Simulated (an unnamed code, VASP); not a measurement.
## One calculation of Ru, two programs

INCAR

```
PREC = Accurate
ENCUT = 520
EDIFF = 1E-6
ISMEAR = 0
SIGMA = 0.15
LREAL = False
LASPH = True
NELM = 100
ALGO = Fast
ISIF = 2
LWAVE = False
LCHARG = False
GGA = PE
NBANDS = 21
```

KPOINTS

```
regular mesh
0
Gamma
  24 24 12
```

File POSCAR:

```
Ru
1.0
    2.7057993342      0.0000000000      0.0000000000
   -1.3528996671      2.3432909610      0.0000000000
    0.0000000000      0.0000000000      4.2819000000
Ru
2
Direct
    0.3013270647      0.6026541294      0.1799376445
    0.6666666667      0.3333333333      0.7500000000
```

Input for the unnamed code:

```yaml
crystal:
  lattice:
    - [2.7057993342, 0.0, 0.0]
    - [-1.3528996671, 2.343290961, 0.0]
    - [0.0, 0.0, 4.2819]
  atoms:
    - { symbol: Ru, position: [0.3013270647, 0.6026541294, 0.1799376445] }
    - { symbol: Ru, position: [0.6666666667, 0.3333333333, 0.75] }
basis:
  ecutwfc: 420
kpoints:
  mp_grid: { grid: [24, 24, 12] }
hamiltonian:
  xc: pbe
scf:
  occupations: { method: gaussian, width: 0.15 }
output:
  forces: true
  stress: true
  eigenvalues: true
```

Alike in both runs: task single point; functional PBE; k mesh 24 × 24 × 12; occupations gaussian, width 0.15 eV; no spin polarisation.

```csv
,VASP,unnamed code
version,VASP 6.6.1,unnamed code
potentials or method,"VASP PAW PBE potentials, release 64 (Ru_pv)","scalar-relativistic, plane waves, PAW"
plane-wave cutoff (eV),520,420
valence electrons in the cell,28,32
```

|  | VASP | unnamed code | unnamed code less VASP |
| --- | --- | --- | --- |
| gap on the k mesh at the Fermi level (eV) | none | none | - |
| pressure (GPa) | 23.0 | 22.6 | -0.38 |
| traceless stress, the component that is largest in VASP (GPa) | 15.94 | 15.64 | -0.301 |
| rms of the force components (eV/Å) | 2.891 | 2.838 | -0.0527 |

Atom by atom the forces differ by 0.053 eV/Å (rms over components). A gap of «none» marks a metal or a gap that the smearing closes. VASP's potentials hold 28 valence electrons a cell and the unnamed code's 32, so a difference there can come from the potentials and not from the codes.

Time and hardware:

|  | unnamed code | VASP |
| --- | --- | --- |
| wall time | 50 s | not given |
| run on | 1 thread | 1 core |
| processor | Intel Xeon Platinum 8375C (Ice Lake) | Intel Xeon Platinum 8375C (Ice Lake) |
| launch command | `dft run input.yaml --threads 1 --pin off --max-ram 2560MiB --backend cpu --events-out ev --progress --plain --runs-dir out` | `mpirun -np 1 vasp_std > vasp.out` |

Each run was timed once on a host shared with other jobs, which can slow it. A time includes anything else that the run computed. The unnamed code was a development build.
